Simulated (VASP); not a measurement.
Gd, 1 atom in the cell. The structure is cubic, space group Fm-3m (No. 225). Conventional cell: a = 4.720 Å, b = 4.720 Å, c = 4.720 Å, α = 90.00°, β = 90.00°, γ = 90.00°. Within 4.4 Å of Gd (site symmetry m-3m) lie 12 Gd at 3.34 Å. This isn't the form of Gd at room conditions, which is hcp.

| Property | Result |
| --- | --- |
| Program | VASP 6.6.1 |
| Task | single point |
| Functional | PBE |
| Potentials or basis | VASP PAW PBE potentials, release 64 (Gd) |
| Cutoff | 600 eV |
| k mesh | 20 × 20 × 20 |
| Occupations | fermi-dirac, width 0.0612256 eV |
| Spin | no spin polarisation |
| Dipole correction | no |
| Further INCAR settings | ALGO = Normal; EDIFF = 1e-06; NBANDS = 15 |

Potentials or basis: VASP PAW PBE potentials, release 64 (Gd).

Command:

```sh
$ cat potpaw_PBE.64/Gd/POTCAR > POTCAR
$ mpirun -np 1 vasp_std > vasp.out
```

Hardware: 1 thread of Intel Xeon 8259CL, with other jobs on the host.

Problem. How long does it take, and how much memory?

Solution. Run time: 9.2 min on 1 thread of Intel Xeon 8259CL (shared host), peak memory 0.29 GiB. Counts: scf iterations 30, k points 256.
